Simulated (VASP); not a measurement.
# BP (F-43m) in VASP: single point with HSE06

Aim: the single point of BP with HSE06.

All numbers are computed with VASP 6.6.1; they aren't measurements. Logs are shortened: lines on timing, memory, paths and dates and some standing lists are left out, and cuts for length are marked.

## 1. The cell of the first run

It takes space group F-43m (No. 216, cubic). The conventional cell has a = 4.548 Å, b = 4.548 Å, c = 4.548 Å, α = 90.00°, β = 90.00°, γ = 90.00°. Within 2.6 Å of B (site symmetry -43m) lie 4 P at 1.97 Å. P (site symmetry -43m) has 4 B at 1.97 Å within 2.6 Å.

## 2. Single point, HSE06

POSCAR reads:

```
BP
1.0
    0.0000000000      6.8221476054      6.8221476054
    6.8221476054      0.0000000000      6.8221476054
    6.8221476054      6.8221476054      0.0000000000
B P
27 27
Direct
    0.0000000000      0.0000000000      0.0000000000
    0.0000000000      0.0000000000      0.3333333333
    0.0000000000      0.0000000000      0.6666666667
    0.0000000000      0.3333333333      0.0000000000
    0.0000000000      0.3333333333      0.3333333333
    0.0000000000      0.3333333333      0.6666666667
    0.0000000000      0.6666666667      0.0000000000
    0.0000000000      0.6666666667      0.3333333333
    0.0000000000      0.6666666667      0.6666666667
    0.3333333333      0.0000000000      0.0000000000
    0.3333333333      0.0000000000      0.3333333333
    0.3333333333      0.0000000000      0.6666666667
    0.3333333333      0.3333333333      0.0000000000
    0.3333333333      0.3333333333      0.3333333333
    0.3333333333      0.3333333333      0.6666666667
    0.3333333333      0.6666666667      0.0000000000
    0.3333333333      0.6666666667      0.3333333333
    0.3333333333      0.6666666667      0.6666666667
    0.6666666667      0.0000000000      0.0000000000
    0.6666666667      0.0000000000      0.3333333333
    0.6666666667      0.0000000000      0.6666666667
    0.6666666667      0.3333333333      0.0000000000
    0.6666666667      0.3333333333      0.3333333333
    0.6666666667      0.3333333333      0.6666666667
    0.6666666667      0.6666666667      0.0000000000
    0.6666666667      0.6666666667      0.3333333333
    0.6666666667      0.6666666667      0.6666666667
    0.2500000000      0.2500000000      0.2500000000
    0.2500000000      0.2500000000      0.5833333333
    0.2500000000      0.2500000000      0.9166666667
    0.2500000000      0.5833333333      0.2500000000
    0.2500000000      0.5833333333      0.5833333333
    0.2500000000      0.5833333333      0.9166666667
    0.2500000000      0.9166666667      0.2500000000
    0.2500000000      0.9166666667      0.5833333333
    0.2500000000      0.9166666667      0.9166666667
    0.5833333333      0.2500000000      0.2500000000
    0.5833333333      0.2500000000      0.5833333333
    0.5833333333      0.2500000000      0.9166666667
    0.5833333333      0.5833333333      0.2500000000
    0.5833333333      0.5833333333      0.5833333333
    0.5833333333      0.5833333333      0.9166666667
    0.5833333333      0.9166666667      0.2500000000
    0.5833333333      0.9166666667      0.5833333333
    0.5833333333      0.9166666667      0.9166666667
    0.9166666667      0.2500000000      0.2500000000
    0.9166666667      0.2500000000      0.5833333333
    0.9166666667      0.2500000000      0.9166666667
    0.9166666667      0.5833333333      0.2500000000
    0.9166666667      0.5833333333      0.5833333333
    0.9166666667      0.5833333333      0.9166666667
    0.9166666667      0.9166666667      0.2500000000
    0.9166666667      0.9166666667      0.5833333333
    0.9166666667      0.9166666667      0.9166666667
```

INCAR.step1 reads:

```
PREC = Accurate
ENCUT = 420
EDIFF = 1E-5
ISMEAR = 0
SIGMA = 0.01
LREAL = Auto
LASPH = True
NELM = 120
ALGO = Normal
ISIF = 2
LWAVE = True
LCHARG = False
NBANDS = 141
GGA = PE
GGA_COMPAT = False
```

INCAR.step2 reads:

```
PREC = Accurate
ENCUT = 420
EDIFF = 1E-6
ISMEAR = 0
SIGMA = 0.01
LREAL = Auto
LASPH = True
NELM = 120
ALGO = Normal
ISIF = 2
LWAVE = False
LCHARG = False
GGA = PE
LHFCALC = True
HFSCREEN = 0.2079
PRECFOCK = Fast
NBANDS = 141
ISTART = 1
GGA_COMPAT = False
```

KPOINTS reads:

```
Automatic mesh
0
Gamma
  1 1 1
  0.25 0.25 0.25
```

Potentials or basis: VASP PAW PBE potentials, release 64 (B, P).

Run with:

```bash
> cat potpaw_PBE.64/B/POTCAR potpaw_PBE.64/P/POTCAR > POTCAR
> cp INCAR.step1 INCAR
> mpirun -np 1 vasp_std > vasp.out
> cp INCAR.step2 INCAR
> mpirun -np 1 vasp_std > vasp.out
```

OUTCAR:

```text
PREC = Accurate
   ENCUT = 420
   EDIFF = 1E-6
   ISMEAR = 0
   LREAL = Auto
   LASPH = True
   NELM = 120
   ISIF = 2
   GGA = PE
   LHFCALC = True
   HFSCREEN = 0.2079
   PRECFOCK = Fast
   ISTART = 1

 ion  position               nearest neighbor table
   1  0.000  0.000  0.000-  54 1.97  48 1.97  52 1.97  36 1.97
   2  0.000  0.000  0.333-  52 1.97  46 1.97  34 1.97  53 1.97
   3  0.000  0.000  0.667-  35 1.97  47 1.97  53 1.97  54 1.97
   4  0.000  0.333  0.000-  48 1.97  46 1.97  30 1.97  51 1.97
   5  0.000  0.333  0.333-  46 1.97  28 1.97  47 1.97  49 1.97
   6  0.000  0.333  0.667-  29 1.97  47 1.97  48 1.97  50 1.97
[... 46 lines left out ...]
  53  0.917  0.917  0.583-   2 1.97   3 1.97   9 1.97  21 1.97
  54  0.917  0.917  0.917-   1 1.97   3 1.97   7 1.97  19 1.97

  LATTYP: Found a face centered cubic cell.
 ALAT       =    13.6442952108

  Lattice vectors:

 A1 = (   0.0000000000,   6.8221476054,   6.8221476054)
 A2 = (   6.8221476054,   0.0000000000,   6.8221476054)
 A3 = (   6.8221476054,   6.8221476054,   0.0000000000)

Analysis of symmetry for initial positions (statically):
=====================================================================
 Subroutine PRICEL returns following result:

  LATTYP: Found a face centered cubic cell.
 ALAT       =     4.5480984031

  Lattice vectors:

 A1 = (   0.0000000000,   2.2740492016,   2.2740492016)
 A2 = (   2.2740492016,   0.0000000000,   2.2740492016)
 A3 = (   2.2740492016,   2.2740492016,   0.0000000000)

  27 primitive cells build up your supercell.

 Routine SETGRP: Setting up the symmetry group for a
 face centered cubic supercell.

 Subroutine GETGRP returns: Found 24 space group operations
 (whereof 24 operations were pure point group operations)
 out of a pool of 48 trial point group operations.

The static configuration has the point symmetry T_d .

Analysis of symmetry for dynamics (positions and initial velocities):
=====================================================================
 Subroutine PRICEL returns following result:

  LATTYP: Found a face centered cubic cell.
 ALAT       =     4.5480984031

  Lattice vectors:

 A1 = (   0.0000000000,   2.2740492016,   2.2740492016)
 A2 = (   2.2740492016,   0.0000000000,   2.2740492016)
 A3 = (   2.2740492016,   2.2740492016,   0.0000000000)

  27 primitive cells build up your supercell.

 Routine SETGRP: Setting up the symmetry group for a
 face centered cubic supercell.

 Subroutine GETGRP returns: Found 24 space group operations
 (whereof 24 operations were pure point group operations)
 out of a pool of 48 trial point group operations.

The dynamic configuration has the point symmetry T_d .

 Subroutine INISYM returns: Found 24 space group operations
 (whereof 24 operations are pure point group operations),
 and found    27 'primitive' translations

----------------------------------------------------------------------------------------

                                     Primitive cell

  volume of cell :      23.5196

  direct lattice vectors                    reciprocal lattice vectors
     0.000000000  2.274049202  2.274049202    -0.219872112  0.219872112  0.219872112
     2.274049202  0.000000000  2.274049202     0.219872112 -0.219872112  0.219872112
     2.274049202  2.274049202  0.000000000     0.219872112  0.219872112 -0.219872112

  length of vectors
     3.215991222  3.215991222  3.215991222     0.380829669  0.380829669  0.380829669

  position of ions in fractional coordinates (direct lattice)
     0.000000000  0.000000000  0.000000000
     0.750000000  0.750000000  0.750000000

  ion indices of the primitive-cell ions
   primitive index   ion index
                 1           1
                 2          54

----------------------------------------------------------------------------------------

 KPOINTS: Automatic mesh

Automatic generation of k-mesh.
 Grid dimensions read from file:
 generate k-points for:    1    1    1

 Generating k-lattice:

  Cartesian coordinates                     Fractional coordinates (reciprocal lattice)
    -0.073290704  0.073290704  0.073290704     1.000000000  0.000000000  0.000000000
     0.073290704 -0.073290704  0.073290704     0.000000000  1.000000000  0.000000000
     0.073290704  0.073290704 -0.073290704     0.000000000  0.000000000  1.000000000

  Length of vectors
     0.126943223  0.126943223  0.126943223

  Shift w.r.t. Gamma in fractional coordinates (k-lattice)
     0.250000000  0.250000000  0.250000000

 Subroutine IBZKPT returns following result:
 ===========================================

 Found      1 irreducible k-points:

 Following reciprocal coordinates:
            Coordinates               Weight
  0.250000  0.250000  0.250000      8.000000
   k-points           NKPTS =      1   k-points in BZ     NKDIM =      8   number of bands    NBANDS=    141
   number of dos      NEDOS =    301   number of ions     NIONS =     54
   total plane-waves  NPLWV = 262144
   dimension x,y,z NGX =    64 NGY =   64 NGZ =   64
   dimension x,y,z NGXF=   128 NGYF=  128 NGZF=  128
   ions per type =              27  27
   NGX,Y,Z   is equivalent  to a cutoff of  11.03, 11.03, 11.03 a.u.
   NGXF,Y,Z  is equivalent  to a cutoff of  22.06, 22.06, 22.06 a.u.
 SYSTEM =  unknown system
   PREC   = accura    normal or accurate (medium, high low for compatibility)
   ISTART =      1    job   : 0-new  1-cont  2-samecut
   ICHARG =      0    charge: 1-file 2-atom 10-const
   ISPIN  =      1    spin polarized calculation?
   LNONCOLLINEAR =      F non collinear calculations
   LSORBIT =      F    spin-orbit coupling
   LASPH  =      T    aspherical Exc in radial PAW
   ENCUT  =  420.0 eV  30.87 Ry    5.56 a.u.  16.12 16.12 16.12*2*pi/ulx,y,z
   NELM   =    120;   NELMIN=  2; NELMDL=  0     # of ELM steps
   EDIFF  = 0.1E-05   stopping-criterion for ELM
   LREAL  =      T    real-space projection
   EDIFFG = 0.1E-04   stopping-criterion for IOM
   NSW    =      0    number of steps for IOM
   IBRION =     -1    ionic relax: 0-MD 1-quasi-New 2-CG
   NFREE  =      0    steps in history (QN), initial steepest desc. (CG)
   ISIF   =      2    stress and relaxation
   ISYM   =      3    0-nonsym 1-usesym 2-fastsym
   POTIM  = 0.5000    time-step for ionic-motion
   TEBEG  =    0.0;   TEEND  =   0.0 temperature during run
   PSTRESS=    0.0 pullay stress
   NELECT =     216.0000    total number of electrons
   NUPDOWN=      -1.0000    fix difference up-down
   EMIN   =  10.00;   EMAX   =-10.00  energy-range for DOS
   EFERMI =   0.00;   METHOD = LEGACY
   ISMEAR =     0;   SIGMA  =   0.01  broadening in eV -4-tet -1-fermi 0-gaus
   EFERMI_NEDOS =   21; number of points for ismear=-14 and -15
   IALGO  =     38    algorithm
   IMIX   =      1    mixing-type and parameters
     AMIX     =   0.40;   BMIX     =  1.00
     AMIX_MAG =   1.60;   BMIX_MAG =  1.00
  volume/ion in A,a.u.               =      11.76        79.36
  Fermi-wavevector in a.u.,A,eV,Ry     =   1.142777  2.159536 17.768395  1.305940
  Thomas-Fermi vector in A             =   2.279474
   LORBIT       =      0    0 simple, 1 ext, 2 COOP (PROOUT), +10 PAW based schemes
   GGA     = PE    functional components
   LHFCALC =     T    Hartree Fock is set to
   PRECFOCK=fast      Normal, Fast or Accurate (Low or Medium for compatibility)
   ENCUT4O =  -1.0   cutoff for four orbital integrals eV
   NKREDX  =     1    reduce k-point grid by
   NKREDY  =     1    reduce k-point grid by
   NKREDZ  =     1    reduce k-point grid by
   AEXX    =    0.2500 exact exchange contribution
   HFSCREEN=    0.2079 screening length (either q_TF or 0.3 A-1)
   HFSCREENC=   0.2079 screening length for correlation (either q_TF or 0.3 A-1)
   ENCUTFOCK=  -1.0 apply spherical cutoff to Coloumb kernel
   IVDW    =     0    specifies the selected vdW correction
   LEPSILON=     F    determine dielectric tensor
   LRPA    =     F    only Hartree local field effects (RPA)
 non-spin polarized calculation
 Gauss-broadening in eV      SIGMA  =   0.01
  energy-cutoff  :      420.00
  volume of cell :      635.03
 maximum number of plane-waves:     12416
 NGX is ok and might be reduce to    64

 number of electron     215.9999999 magnetization

 Free energy of the ion-electron system (eV)
  ---------------------------------------------------
  ext. energy  EPLUGINS =         0.00000000
  ---------------------------------------------------
  free energy    TOTEN  =      -392.77320497 eV

  energy without entropy =     -392.77320497  energy(sigma->0) =     -392.77320497

 E-fermi :   6.7643     XC(G=0):  -8.9678

 val. band max:        6.7135162588   @ k =   0.2500   0.2500   0.2500
 cond. band min:       9.3559337701   @ k =   0.2500   0.2500   0.2500
 fundamental gap:      2.6424175113
 Fermi energy:         6.7643481918

 k-point     1 :       0.2500    0.2500    0.2500
  band No.  band energies     occupation
      1      -9.9261      2.00000
      2      -8.8545      2.00000
      3      -8.1659      2.00000
      4      -8.1659      2.00000
      5      -8.1659      2.00000
      6      -7.7892      2.00000
[... 112 lines left out ...]
    119      10.9054      0.00000
    120      10.9054      0.00000
 [bands above 120 left out]

------------------------ aborting loop because EDIFF is reached ----------------------------------------

  FORCE on cell =-STRESS in cart. coord.  units (eV):
  Direction    XX          YY          ZZ          XY          YZ          ZX
  --------------------------------------------------------------------------------------
  -------------------------------------------------------------------------------------
  Total       -5.9454121     -5.9454121     -5.9454121      0.0000000      0.0000000     -0.0000000
  in kB      -15.0002747    -15.0002747    -15.0002747      0.0000000      0.0000000     -0.0000000
  external PRESSURE =     -15.0002747 kB  Pullay stress =       0.0000000 kB

 VOLUME and BASIS-vectors are now :
 -----------------------------------------------------------------------------
  energy-cutoff  :      420.00
  volume of cell :      635.03
      direct lattice vectors                 reciprocal lattice vectors
     0.000000000  6.822147605  6.822147605    -0.073290704  0.073290704  0.073290704
     6.822147605  0.000000000  6.822147605     0.073290704 -0.073290704  0.073290704
     6.822147605  6.822147605  0.000000000     0.073290704  0.073290704 -0.073290704

 POSITION                                       TOTAL-FORCE (eV/Angst)
 -----------------------------------------------------------------------------------
      0.00000      0.00000      0.00000         0.000000      0.000000      0.000000
      2.27405      2.27405      0.00000         0.000000      0.000000      0.000000
      4.54810      4.54810      0.00000         0.000000      0.000000      0.000000
      2.27405      0.00000      2.27405         0.000000      0.000000      0.000000
      4.54810      2.27405      2.27405         0.000000      0.000000      0.000000
      6.82215      4.54810      2.27405        -0.000000     -0.000000      0.000000
[... 46 lines left out ...]
     10.23322     10.23322     12.50727        -0.000000      0.000000     -0.000000
     12.50727     12.50727     12.50727        -0.000000      0.000000     -0.000000
 -----------------------------------------------------------------------------------
    total drift:                               -0.000000     -0.000000     -0.000000

  FREE ENERGIE OF THE ION-ELECTRON SYSTEM (eV)
  ---------------------------------------------------
  free  energy   TOTEN  =      -392.7732049710 eV

  energy  without entropy=     -392.7732049710  energy(sigma->0) =     -392.77320497
```

Wall time 80 min (1 thread of Intel Xeon 8259CL, shared host); peak memory 0.8 GiB.

What came out:

```
Free energy            : -392.7732 eV
Pressure               : -1.5 GPa
Band gap on the k mesh : 2.64 eV
```

Levels at points of the mesh, in eV from the valence-band top:
```tsv
k point	band 106	band 107	band 108	band 109	band 110	band 111
(0.25, 0.25, 0.25)	-0.78	0.00	0.00	2.64	2.64	2.64
```

Caveat: the k points lie up to 0.80 Å⁻¹ apart; the PAW data sets were made with another functional, which shifts forces and pressure a little; a shifted mesh leaves out Γ, where band edges can lie.
